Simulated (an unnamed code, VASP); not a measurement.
One calculation of SiC, two programs

```
CELL_PARAMETERS angstrom
3.14233 0.00000 0.00000
-1.57117 2.72134 0.00000
0.00000 0.00000 4.74492
ATOMIC_POSITIONS crystal
Si 0.33333 0.66667 0.00460
Si 0.66667 0.33333 0.50460
C 0.33333 0.66667 0.33554
C 0.66667 0.33333 0.83554
```

Alike in both runs: task single point; functional LDA; k mesh 12 × 12 × 6; occupations gaussian, width 0.05 eV; no spin polarisation.

|  | VASP | unnamed code |
| --- | --- | --- |
| version | VASP 6.6.1 | unnamed code |
| potentials or method | VASP PAW LDA potentials, release 64 (Si, C), cutoff 520 eV | scalar-relativistic, plane waves, PAW |
| valence electrons in the cell | 16 | 16 |

The unnamed code gave:

| Property | Result |
| --- | --- |
| gap on the k mesh at the Fermi level (eV) | 1.35 |
| least direct gap on the mesh (eV) | 2.89 |
| pressure (GPa) | 21.5 |
| traceless stress, the component that is largest in VASP (GPa) | 85.00 |
| rms of the force components (eV/Å) | 5.812 |

Which values does VASP return?

gap on the k mesh at the Fermi level (eV): 1.34; least direct gap on the mesh (eV): 2.88; pressure (GPa): 21.6; traceless stress, the component that is largest in VASP (GPa): 84.89; rms of the force components (eV/Å): 5.792.

LDA's correlation is that of Perdew and Zunger in VASP and of Perdew and Wang (1992) in the unnamed code. Atom by atom the forces differ by 0.020 eV/Å (rms over components).

Time and hardware:

- unnamed code: 9.8 s of wall time on 1 thread of an Arm Neoverse N1, started by `dft run input.yaml --threads 1 --pin off --max-ram 2048MiB --backend cpu --events-out ev --progress --plain --runs-dir out`.

Each time is that of a single run on a shared host, so it is rough. A run may also have computed things that aren't shown. The unnamed code was a development build.
